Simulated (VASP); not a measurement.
# SnO (P4/nmm) in VASP: a series of runs

SnO is run at these levels: PBE, BLYP+D3(BJ), BLYP+D4; tasks: single point.

Program: VASP 6.6.1. These are calculated values, not measurements. Logs are shortened: lines on timing, memory, paths and dates and some standing lists are left out, and cuts for length are marked.

**1. The cell of the first run**

The structure is tetragonal, space group P4/nmm (No. 129). Conventional cell: a = 3.814 Å, b = 3.814 Å, c = 4.887 Å, α = 90.00°, β = 90.00°, γ = 90.00°. Within 2.9 Å of Sn (site symmetry 4mm) lie 4 O at 2.23 Å. O (site symmetry -4m2) has 4 Sn at 2.23 Å and 4 O at 2.70 Å within 2.9 Å.

**2. Single point, PBE**

The input, INCAR:

```
ALGO = Normal
EDIFF = 1E-6
ENCUT = 520
GGA = PE
ISIF = 2
ISMEAR = 0
LASPH = T
LCHARG = F
LREAL = F
LWAVE = F
NBANDS = 28
NELM = 80
PREC = Accurate
SIGMA = 0.01
```

The input, KPOINTS:

```
k-points
0
Gamma
  7 7 6
```

The input, POSCAR:

```
SnO
1.0
    3.8136952200      0.0000000000      0.0000000000
    0.0000000000      3.8136952200      0.0000000000
    0.0000000000      0.0000000000      4.8869133000
Sn O
2 2
Direct
    0.5000000000      0.0000000000      0.7646261400
    0.0000000000      0.5000000000      0.2353738600
    0.0000000000      0.0000000000      0.0000000000
    0.5000000000      0.5000000000      0.0000000000
```

Potentials or basis: VASP PAW PBE potentials, release 64 (Sn_d, O).

Launch:

```console
$ cat potpaw_PBE.64/Sn_d/POTCAR potpaw_PBE.64/O/POTCAR > POTCAR
$ mpirun -np 1 vasp_std > vasp.out
```

OUTCAR:

```text
EDIFF = 1E-6
   ENCUT = 520
   GGA = PE
   ISIF = 2
   ISMEAR = 0
   LASPH = T
   LREAL = F
   NELM = 80
   PREC = Accurate

 ion  position               nearest neighbor table
   1  0.500  0.000  0.765-   3 2.23   4 2.23   4 2.23   3 2.23   2 3.54   2 3.54   2 3.54   2 3.54
                             2 3.74   2 3.74   2 3.74   2 3.74
   2  0.000  0.500  0.235-   3 2.23   4 2.23   3 2.23   4 2.23   1 3.54   1 3.54   1 3.54   1 3.54
                             1 3.74   1 3.74   1 3.74   1 3.74
   3  0.000  0.000  0.000-   1 2.23   2 2.23   2 2.23   1 2.23
   4  0.500  0.500  0.000-   1 2.23   2 2.23   1 2.23   2 2.23

  LATTYP: Found a simple tetragonal cell.
 ALAT       =     3.8136952200
 C/A-ratio  =     1.2814116016

  Lattice vectors:

 A1 = (   3.8136952200,   0.0000000000,   0.0000000000)
 A2 = (   0.0000000000,   3.8136952200,   0.0000000000)
 A3 = (   0.0000000000,   0.0000000000,   4.8869133000)

Analysis of symmetry for initial positions (statically):
=====================================================================
 Subroutine PRICEL returns:
 Original cell was already a primitive cell.

 Routine SETGRP: Setting up the symmetry group for a
 simple tetragonal supercell.

 Subroutine GETGRP returns: Found 16 space group operations
 (whereof  8 operations were pure point group operations)
 out of a pool of 16 trial point group operations.

The static configuration has the point symmetry D_2d.
 The point group associated with its full space group is D_4h.

Analysis of symmetry for dynamics (positions and initial velocities):
=====================================================================
 Subroutine PRICEL returns:
 Original cell was already a primitive cell.

 Routine SETGRP: Setting up the symmetry group for a
 simple tetragonal supercell.

 Subroutine GETGRP returns: Found 16 space group operations
 (whereof  8 operations were pure point group operations)
 out of a pool of 16 trial point group operations.

The dynamic configuration has the point symmetry D_2d.
 The point group associated with its full space group is D_4h.

 Subroutine INISYM returns: Found 16 space group operations
 (whereof  8 operations are pure point group operations),
 and found     1 'primitive' translations

----------------------------------------------------------------------------------------

                                     Primitive cell

  volume of cell :      71.0766

  direct lattice vectors                    reciprocal lattice vectors
     3.813695220  0.000000000  0.000000000     0.262212878  0.000000000  0.000000000
     0.000000000  3.813695220  0.000000000     0.000000000  0.262212878  0.000000000
     0.000000000  0.000000000  4.886913300     0.000000000  0.000000000  0.204628144

  length of vectors
     3.813695220  3.813695220  4.886913300     0.262212878  0.262212878  0.204628144

  position of ions in fractional coordinates (direct lattice)
     0.500000000  0.000000000  0.764626140
     0.000000000  0.500000000  0.235373860
     0.000000000  0.000000000  0.000000000
     0.500000000  0.500000000  0.000000000

  ion indices of the primitive-cell ions
   primitive index   ion index
                 1           1
                 2           2
                 3           3
                 4           4

----------------------------------------------------------------------------------------

 KPOINTS: k-points

Automatic generation of k-mesh.
 Grid dimensions read from file:
 generate k-points for:    7    7    6

 Generating k-lattice:

  Cartesian coordinates                     Fractional coordinates (reciprocal lattice)
     0.037458983  0.000000000  0.000000000     0.142857143  0.000000000  0.000000000
     0.000000000  0.037458983  0.000000000     0.000000000  0.142857143  0.000000000
     0.000000000  0.000000000  0.034104691     0.000000000  0.000000000  0.166666667

  Length of vectors
     0.037458983  0.037458983  0.034104691

  Shift w.r.t. Gamma in fractional coordinates (k-lattice)
     0.000000000  0.000000000  0.000000000

 Subroutine IBZKPT returns following result:
 ===========================================

 Found     40 irreducible k-points:

 Following reciprocal coordinates:
            Coordinates               Weight
  0.000000  0.000000  0.000000      1.000000
  0.142857  0.000000  0.000000      4.000000
  0.285714  0.000000  0.000000      4.000000
  0.428571  0.000000  0.000000      4.000000
  0.142857  0.142857  0.000000      4.000000
  0.285714  0.142857  0.000000      8.000000
[... 16 lines left out ...]
  0.285714  0.000000  0.333333      8.000000
  0.428571  0.000000  0.333333      8.000000
 [... further k-points ...]
   k-points           NKPTS =     40   k-points in BZ     NKDIM =     40   number of bands    NBANDS=     28
   number of dos      NEDOS =    301   number of ions     NIONS =      4
   total plane-waves  NPLWV =  28224
   dimension x,y,z NGX =    28 NGY =   28 NGZ =   36
   dimension x,y,z NGXF=    56 NGYF=   56 NGZF=   72
   ions per type =               2   2
   NGX,Y,Z   is equivalent  to a cutoff of  12.21, 12.21, 12.25 a.u.
   NGXF,Y,Z  is equivalent  to a cutoff of  24.41, 24.41, 24.49 a.u.
 SYSTEM =  unknown system
   PREC   = accura    normal or accurate (medium, high low for compatibility)
   ISTART =      0    job   : 0-new  1-cont  2-samecut
   ICHARG =      2    charge: 1-file 2-atom 10-const
   ISPIN  =      1    spin polarized calculation?
   LNONCOLLINEAR =      F non collinear calculations
   LSORBIT =      F    spin-orbit coupling
   LASPH  =      T    aspherical Exc in radial PAW
   ENCUT  =  520.0 eV  38.22 Ry    6.18 a.u.   7.09  7.09  9.09*2*pi/ulx,y,z
   NELM   =     80;   NELMIN=  2; NELMDL= -5     # of ELM steps
   EDIFF  = 0.1E-05   stopping-criterion for ELM
   LREAL  =      F    real-space projection
   EDIFFG = 0.1E-04   stopping-criterion for IOM
   NSW    =      0    number of steps for IOM
   IBRION =     -1    ionic relax: 0-MD 1-quasi-New 2-CG
   NFREE  =      0    steps in history (QN), initial steepest desc. (CG)
   ISIF   =      2    stress and relaxation
   ISYM   =      2    0-nonsym 1-usesym 2-fastsym
   POTIM  = 0.5000    time-step for ionic-motion
   TEBEG  =    0.0;   TEEND  =   0.0 temperature during run
   PSTRESS=    0.0 pullay stress
   NELECT =      40.0000    total number of electrons
   NUPDOWN=      -1.0000    fix difference up-down
   EMIN   =  10.00;   EMAX   =-10.00  energy-range for DOS
   EFERMI =   0.00;   METHOD = LEGACY
   ISMEAR =     0;   SIGMA  =   0.01  broadening in eV -4-tet -1-fermi 0-gaus
   EFERMI_NEDOS =   21; number of points for ismear=-14 and -15
   IALGO  =     38    algorithm
   IMIX   =      4    mixing-type and parameters
     AMIX     =   0.40;   BMIX     =  1.00
     AMIX_MAG =   1.60;   BMIX_MAG =  1.00
  volume/ion in A,a.u.               =      17.77       119.91
  Fermi-wavevector in a.u.,A,eV,Ry     =   1.351614  2.554180 24.855939  1.826860
  Thomas-Fermi vector in A             =   2.479021
   LORBIT       =      0    0 simple, 1 ext, 2 COOP (PROOUT), +10 PAW based schemes
   GGA     = PE    functional components
   LHFCALC =     F    Hartree Fock is set to
   AEXX    =    0.0000 exact exchange contribution
   IVDW    =     0    specifies the selected vdW correction
   LEPSILON=     F    determine dielectric tensor
   LRPA    =     F    only Hartree local field effects (RPA)
 non-spin polarized calculation
 Gauss-broadening in eV      SIGMA  =   0.01
  energy-cutoff  :      520.00
  volume of cell :       71.08
 maximum number of plane-waves:      1930
   NGX = 15   NGY = 15   NGZ = 19

 number of electron      39.9999978 magnetization

 Free energy of the ion-electron system (eV)
  ---------------------------------------------------
  ext. energy  EPLUGINS =         0.00000000
  ---------------------------------------------------
  free energy    TOTEN  =       -22.68522962 eV

  energy without entropy =      -22.68522962  energy(sigma->0) =      -22.68522962

 E-fermi :   7.1310     XC(G=0): -10.1723

 val. band max:        7.0075697478   @ k =   0.0000   0.0000   0.0000
 cond. band min:       7.3920719897   @ k =   0.4286   0.4286   0.0000
 fundamental gap:      0.3845022419
 Fermi energy:         7.1309514315

 k-point     1 :       0.0000    0.0000    0.0000
  band No.  band energies     occupation
      1     -14.9955      2.00000
      2     -14.5602      2.00000
      3     -14.5600      2.00000
      4     -14.5600      2.00000
      5     -14.5179      2.00000
      6     -14.5078      2.00000
[... 20 lines left out ...]
     27      13.7936      0.00000
     28      14.2240      0.00000

 k-point     2 :       0.1429    0.0000    0.0000
  band No.  band energies     occupation
      1     -14.9846      2.00000
      2     -14.5660      2.00000
      3     -14.5561      2.00000
      4     -14.5556      2.00000
      5     -14.5214      2.00000
      6     -14.5199      2.00000
[... 20 lines left out ...]
     27      14.0367      0.00000
     28      15.6885      0.00000

 k-point     3 :       0.2857    0.0000    0.0000
  band No.  band energies     occupation
      1     -14.9539      2.00000
      2     -14.6902      2.00000
      3     -14.5448      2.00000
      4     -14.5445      2.00000
      5     -14.5243      2.00000
      6     -14.5238      2.00000
[... 20 lines left out ...]
     27      14.4082      0.00000
     28      17.8920      0.00000

 k-point     4 :       0.4286    0.0000    0.0000
  band No.  band energies     occupation
      1     -14.9015      2.00000
      2     -14.8156      2.00000
      3     -14.5341      2.00000
      4     -14.5294      2.00000
      5     -14.5285      2.00000
      6     -14.5198      2.00000
[... 578 lines left out ...]
     27      14.7488      0.00000
     28      15.8733      0.00000

 k-point    23 :       0.2857    0.0000    0.3333
  band No.  band energies     occupation
      1     -14.9519      2.00000
      2     -14.7102      2.00000
      3     -14.5535      2.00000
      4     -14.5304      2.00000
      5     -14.5294      2.00000
      6     -14.5278      2.00000
[... 20 lines left out ...]
     27      15.2347      0.00000
     28      17.3540      0.00000

 k-point    24 :       0.4286    0.0000    0.3333
  band No.  band energies     occupation
      1     -14.9080      2.00000
      2     -14.8301      2.00000
      3     -14.5554      2.00000
      4     -14.5473      2.00000
      5     -14.5218      2.00000
      6     -14.5184      2.00000
[... 20 lines left out ...]
     27      15.8071      0.00000
     28      16.6623      0.00000

 [... further k-points ...]

------------------------ aborting loop because EDIFF is reached ----------------------------------------

  FORCE on cell =-STRESS in cart. coord.  units (eV):
  Direction    XX          YY          ZZ          XY          YZ          ZX
  --------------------------------------------------------------------------------------
  -------------------------------------------------------------------------------------
  Total        1.8369362      1.8369362      1.4280034      0.0000000     -0.0000000      0.0000000
  in kB       41.4074084     41.4074084     32.1894260      0.0000000     -0.0000000      0.0000000
  external PRESSURE =      38.3347476 kB  Pullay stress =       0.0000000 kB

 VOLUME and BASIS-vectors are now :
 -----------------------------------------------------------------------------
  energy-cutoff  :      520.00
  volume of cell :       71.08
      direct lattice vectors                 reciprocal lattice vectors
     3.813695220  0.000000000  0.000000000     0.262212878  0.000000000  0.000000000
     0.000000000  3.813695220  0.000000000     0.000000000  0.262212878  0.000000000
     0.000000000  0.000000000  4.886913300     0.000000000  0.000000000  0.204628144

 POSITION                                       TOTAL-FORCE (eV/Angst)
 -----------------------------------------------------------------------------------
      1.90685      0.00000      3.73666        -0.000000      0.000000     -0.455034
      0.00000      1.90685      1.15025         0.000000      0.000000      0.455034
      0.00000      0.00000      0.00000        -0.000000     -0.000000      0.000000
      1.90685      1.90685      0.00000        -0.000000      0.000000      0.000000
 -----------------------------------------------------------------------------------
    total drift:                                0.000000      0.000000      0.000000

  FREE ENERGIE OF THE ION-ELECTRON SYSTEM (eV)
  ---------------------------------------------------
  free  energy   TOTEN  =       -22.6852296181 eV

  energy  without entropy=      -22.6852296181  energy(sigma->0) =      -22.68522962
```

It took 90 s on 1 thread of Intel Xeon 8259CL, shared host; peak memory 0.21 GiB.

Results:

```
Free energy            : -22.6852 eV
Pressure               : 3.8 GPa
Largest force          : 0.455 eV/Å
Band gap on the k mesh : 0.38 eV (least direct gap 2.05 eV)
```

Forces on the atoms (eV/Å):
```
Sn   0.000  0.000 -0.455
Sn   0.000  0.000  0.455
O    0.000  0.000  0.000
O    0.000  0.000  0.000
```

Caveat: the cell stands under pressure; semilocal functionals underestimate gaps, and a narrow one can read as zero; spin-orbit coupling is left out, which moves the levels of the heavy elements. A k mesh can miss the band edges.

(Part 1 of 2 ends here.)
